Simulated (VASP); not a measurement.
Runs of VASP 6.6.1 on GaP. The structure is that of space group P-6m2 (No. 187), or close to it. The cells are those of the table. 

```tsv
cell	gap on the mesh (eV)
a = 3.787, b = 3.787, c = 28.000 Å, angles 90.0, 90.0, 120.0°, 2 atoms	(a)
a = 3.737, b = 3.737, c = 28.000 Å, angles 90.0, 90.0, 120.0°, 2 atoms	2.42
a = 3.887, b = 3.887, c = 28.000 Å, angles 90.0, 90.0, 120.0°, 2 atoms	1.43
a = 3.687, b = 3.687, c = 28.000 Å, angles 90.0, 90.0, 120.0°, 2 atoms	2.42
```

Alike in all rows: task single point; level PBE+D3(BJ); potentials or basis VASP PAW PBE potentials, release 64 (Ga_d, P); no spin polarisation; k mesh 9 × 9 × 1; cutoff (eV) 400; smearing gaussian 0.02 eV.

**Question.** Fill in the values left out.

**Answer.** (a) 2.14.

A k mesh can miss the band edges, and the runs leave out spin-orbit coupling on Ga.

Cost: 4 timed runs behind this (PBE+D3(BJ) single point; inputs of 2 atoms) took 71 s to 2.5 min of wall time each, on one MPI rank of Intel Xeon (Emerald Rapids) or Intel Xeon 8481C. Launch command: `mpirun -np 1 vasp_std > vasp.out`. The hosts were shared with other jobs.
